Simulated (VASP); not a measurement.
Runs of VASP 6.6.1 on Gd. The structure is that of space group Pm-3m (No. 221), or close to it. The cells are those of the table. This isn't the form of Gd at room conditions, which is hcp.

```tsv
task	cell	cutoff (eV)	gap on the mesh (eV)	pressure (GPa)	moment (μB)
electric field gradients	a = 3.324 Å, 1 atom	520	none	-1.3	7.88
electric field gradients	a = 3.292 Å, 1 atom	520	none	(a)	7.88
relaxation of cell and atoms	relaxed from a = 3.220 Å, 1 atom	600	none	0.0	7.88
electric field gradients	a = 3.260 Å, 1 atom	520	none	0.0	7.88
```

Alike in all rows: level PBE; potentials or basis VASP PAW PBE potentials, release 64 (Gd); spin collinear, ferromagnetic start; k mesh 10 × 10 × 10; smearing fermi-dirac 0.05 eV.

**Question.** Estimate the missing entries.

**Answer.** (a) -0.7.

Caveats: spin-orbit coupling is left out, which moves the levels of the heavy elements; semilocal functionals describe open f shells poorly, which spoils levels, moments and volumes.

A k mesh can miss the band edges, and the runs leave out spin-orbit coupling on Gd.

A gap of «none» marks levels without a gap at the run's occupations.

Timing: 4 timed runs behind this took 2.5 to 12 min of wall time each, on one MPI rank of Intel Xeon 8259CL. For example: PBE cell relaxation, 12 min. Launch command: `mpirun -np 1 vasp_std > vasp.out`. The hosts were shared with other jobs, which can slow a run.
